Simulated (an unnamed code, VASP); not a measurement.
## Two plane-wave programs on Al3TeO4

INCAR

```
PREC = Accurate
ENCUT = 600
EDIFF = 1E-6
ISMEAR = 0
SIGMA = 0.1
LREAL = False
LASPH = True
NELM = 100
ALGO = Normal
ISIF = 3
LWAVE = False
LCHARG = False
GGA = PE
IBRION = 2
NSW = 90
EDIFFG = -0.04
```

KPOINTS

```
regular mesh
0
Gamma
  4 4 4
```

Contents of POSCAR:

```
Al3TeO4
1.0
    6.2845322500      0.0000000000      0.0000000000
    0.0000000000      6.2845322500      0.0000000000
    0.0000000000      0.0000000000      6.2845322500
Al Te O
3 1 4
Direct
    0.5000000000      0.0000000000      0.0000000000
    0.0000000000      0.5000000000      0.0000000000
    0.0000000000      0.0000000000      0.5000000000
    0.0000000000      0.0000000000      0.0000000000
    0.0000000000      0.5000000000      0.5000000000
    0.5000000000      0.0000000000      0.5000000000
    0.5000000000      0.5000000000      0.0000000000
    0.5000000000      0.5000000000      0.5000000000
```

Input for the unnamed code:

```yaml
crystal:
  lattice:
    - [6.28453225, 0.0, 0.0]
    - [0.0, 6.28453225, 0.0]
    - [0.0, 0.0, 6.28453225]
  atoms:
    - { symbol: Al, position: [0.5, 0.0, 0.0] }
    - { symbol: Al, position: [0.0, 0.5, 0.0] }
    - { symbol: Al, position: [0.0, 0.0, 0.5] }
    - { symbol: Te, position: [0.0, 0.0, 0.0] }
    - { symbol: O, position: [0.0, 0.5, 0.5] }
    - { symbol: O, position: [0.5, 0.0, 0.5] }
    - { symbol: O, position: [0.5, 0.5, 0.0] }
    - { symbol: O, position: [0.5, 0.5, 0.5] }
basis:
  ecutwfc: 420
kpoints:
  mp_grid: { grid: [4, 4, 4] }
hamiltonian:
  xc: pbe
scf:
  occupations: { method: gaussian, width: 0.1 }
  lower_state_search: "off"
output:
  forces: true
  stress: true
  eigenvalues: true
relax:
  adjacent_minimum: "off"
  f_tol: 0.04
  max_steps: 70
  cell: { stress_tol: 0.4 }
```

Alike in both runs: task relaxation of cell and atoms; functional PBE; k mesh 4 × 4 × 4; occupations gaussian, width 0.1 eV; no spin polarisation.

|  | VASP | unnamed code |
| --- | --- | --- |
| version | VASP 6.6.1 | unnamed code |
| potentials or method | VASP PAW PBE potentials, release 64 (Al, Te, O), cutoff 600 eV | scalar-relativistic, plane waves, PAW |
| valence electrons in the cell | 39 | 49 |

```csv
,VASP,unnamed code,unnamed code less VASP
"gap on the k mesh at the Fermi level, each at its own relaxed structure (eV)",none,none,-
relaxed volume (Å³/atom),14.46,14.51,+0.053
relaxed cell length with the largest relative difference (Å),4.872,4.878,+0.0059
```

A gap of «none» marks a metal or a gap that the smearing closes. VASP's potentials hold 39 valence electrons a cell and the unnamed code's 49, so a difference there can come from the potentials and not from the codes.

Neither program's run includes spin-orbit coupling. Noted on VASP's run: the volume moved by over 15 %.

Time and hardware:

|  | unnamed code | VASP |
| --- | --- | --- |
| wall time | 41 s | not given |
| run on | 1 thread | 1 core |
| processor | Arm Neoverse V2 | AMD EPYC 7R43 (Zen 3) |
| launch command | `dft run input.yaml --threads 1 --pin off --max-ram 2048MiB --backend cpu --events-out ev --progress --plain --runs-dir out` | `mpirun -np 1 vasp_std > vasp.out` |

Each time is that of a single run on a host shared with other jobs, which can slow it. The unnamed code's time covers its whole relaxation, of 8 steps. The unnamed code was a development build.
